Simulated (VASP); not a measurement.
Wanted: the native input for a VASP 6.6.1 run.

```yaml
Task: single point
Functional: PBE
Dispersion: D3(BJ)
Potentials_or_basis: VASP PAW PBE potentials, release 64 (Sr_sv, Cl)
Cutoff: 400 eV
k_mesh: 9 × 9 × 1
Occupations: gaussian, width 0.02 eV
Spin: no spin polarisation
Dipole_correction: yes
Further_INCAR_settings: ALGO = Normal; EDIFF = 1e-06; NBANDS = 19; NELMDL = -8
```

The structure of SrCl2 lies in POSCAR:

```
SrCl2
1.0
    3.9999912000      0.0000000000      0.0000000000
   -1.9999956000      3.4640939941      0.0000000000
    0.0000000000      0.0000000000     32.0000000000
Sr Cl
1 2
Direct
    0.0000000000      0.0000000000      0.5000000000
    0.3333333333      0.6666666667      0.5530099497
    0.6666666667      0.3333333333      0.4469900503
```

One way to write it, as run:

INCAR

```
PREC = Accurate
ENCUT = 400
EDIFF = 1E-6
ISMEAR = 0
SIGMA = 0.02
LREAL = False
LASPH = True
NELM = 120
ALGO = Normal
ISIF = 2
LWAVE = False
LCHARG = True
LDIPOL = True
IDIPOL = 3
DIPOL = 0.5 0.5 0.500
GGA = PE
IVDW = 12
LELF = True
LVHAR = True
LVACPOTAV = True
NBANDS = 19
GGA_COMPAT = False
NELMDL = -8
```

KPOINTS

```
regular mesh
0
Gamma
  9 9 1
```

Potentials or basis: VASP PAW PBE potentials, release 64 (Sr_sv, Cl).

Command:

```console
$ cat potpaw_PBE.64/Sr_sv/POTCAR potpaw_PBE.64/Cl/POTCAR > POTCAR
$ mpirun -np 1 vasp_std > vasp.out
```

It gave:

```json
{"Largest force": "0.270 eV/Å", "Band gap on the k mesh": "5.35 eV (least direct gap 5.61 eV)", "Dispersion energy per atom": "-0.149 eV"}
```

Run time: 2.1 min on 1 thread of Intel Xeon 8481C (shared host), peak memory 0.44 GiB.
